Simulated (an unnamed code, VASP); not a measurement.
# One calculation of BeTe, two programs

The input INCAR:

```
SYSTEM = BeTe
PREC     = Accurate       ! precision mode
ENCUT    = 600            ! plane-wave cutoff, eV
EDIFF    = 1E-6           ! SCF threshold, eV
ISMEAR   = -1             ! smearing method
SIGMA    = 0.1            ! smearing width, eV
LREAL    = .False.        ! projectors in reciprocal space
LASPH    = .True.         ! aspherical terms in the spheres
NELM     = 80             ! most SCF steps
ALGO     = Normal         ! electronic algorithm
ISIF     = 3              ! what is computed and relaxed
LWAVE    = .False.        ! write WAVECAR
LCHARG   = .False.        ! write CHGCAR
GGA      = PS             ! functional
IBRION   = 2              ! ionic algorithm
NSW      = 100            ! ionic steps
EDIFFG   = -0.002         ! ionic threshold
```

Contents of KPOINTS:

```
regular mesh
0
Gamma
  14 14 14
  0 0 0
```

Contents of POSCAR:

```
BeTe
1.0
    0.0000000000      2.7700000000      2.7700000000
    2.7700000000      0.0000000000      2.7700000000
    2.7700000000      2.7700000000      0.0000000000
Be Te
1 1
Direct
    0.0000000000      0.0000000000      0.0000000000
    0.7500000000      0.7500000000      0.7500000000
```

Input for the unnamed code:

```yaml
crystal:
  lattice:
    - [0.0, 2.77, 2.77]
    - [2.77, 0.0, 2.77]
    - [2.77, 2.77, 0.0]
  atoms:
    - { symbol: Be, position: [0.0, 0.0, 0.0] }
    - { symbol: Te, position: [0.75, 0.75, 0.75] }
kpoints:
  mp_grid: { grid: [14, 14, 14] }
scf:
  occupations: { method: fermi_dirac, width: 0.1 }
hamiltonian:
  xc: pbesol
  pseudopotentials: { kind: paw }
relax:
  f_tol: 0.002
  max_steps: 80
  cell: {}
output:
  forces: true
  stress: true
```

Alike in both runs: task relaxation of cell and atoms; functional PBEsol; k mesh 14 × 14 × 14; occupations fermi-dirac, width 0.1 eV; no spin polarisation.

```csv
,VASP,unnamed code
version,VASP 6.6.1,unnamed code
potentials or method,"VASP PAW PBE potentials, release 64 (Be, Te)","PAW with the unnamed code's default frozen-core files, scalar-relativistic"
plane-wave cutoff (eV),600,420
valence electrons in the cell,8,18
```

```tsv
	VASP	unnamed code	unnamed code less VASP
relaxed volume (Å³/atom)	22.09	22.02	-0.077
relaxed length of the cell vector where the two differ most in proportion (Å)	3.968	3.964	-0.0046
```

VASP's potentials were made for PBE, not for PBEsol. VASP's potentials hold 8 valence electrons a cell and the unnamed code's 18, so a difference there can come from the potentials and not from the codes.

Neither program's run includes spin-orbit coupling.

How long it took:

- unnamed code: 12 s of wall time on 1 thread of an Intel Xeon 6975P-C (Granite Rapids), started by `dft run input.yaml --threads 1 --pin off --max-ram 2048MiB --backend cpu --events-out ev --progress --plain --runs-dir out`.

Each run was timed once on a host shared with other jobs, which can slow it. The unnamed code's time covers its whole relaxation, of 4 steps. The unnamed code was a development build.
